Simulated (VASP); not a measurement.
Runs of VASP 6.6.1 on TiSi (CsCl type). The structure is that of space group Pm-3m (No. 221), or close to it. The cells are those of the table. 

| level | potentials or basis | cell | gap on the mesh (eV) | pressure (GPa) |
| --- | --- | --- | --- | --- |
| PBE | VASP PAW PBE potentials, release 64 (Ti_sv, Si) | a = 2.891 Å, 2 atoms | none | 42.7 |
| LDA | VASP PAW LDA potentials, release 64 (Ti_sv, Si) | a = 2.472 Å, 2 atoms | none | (a) |
| PBE | VASP PAW PBE potentials, release 64 (Ti_sv, Si) | a = 2.627 Å, 2 atoms | none | 169.5 |
| PBE | VASP PAW PBE potentials, release 64 (Ti_sv, Si) | a = 2.472 Å, 2 atoms | none | 323.7 |

Alike in all rows: task single point; no spin polarisation; k mesh 14 × 14 × 14; smearing fermi-dirac 0.05 eV.

Question: Fill in the values left out.

Answer: (a) 300.4.

Caveats: the cell stands under pressure.

A gap of «none» marks levels without a gap at the run's occupations.

Wall-clock times with 2 atoms in the input: LDA single point, 20 s; PBE single point (3 runs), 17 to 39 s each. They ran on one MPI rank of Intel Xeon (Emerald Rapids) or Intel Xeon 8481C. This isn't a like-for-like benchmark. The hosts were shared, so the times are rough.
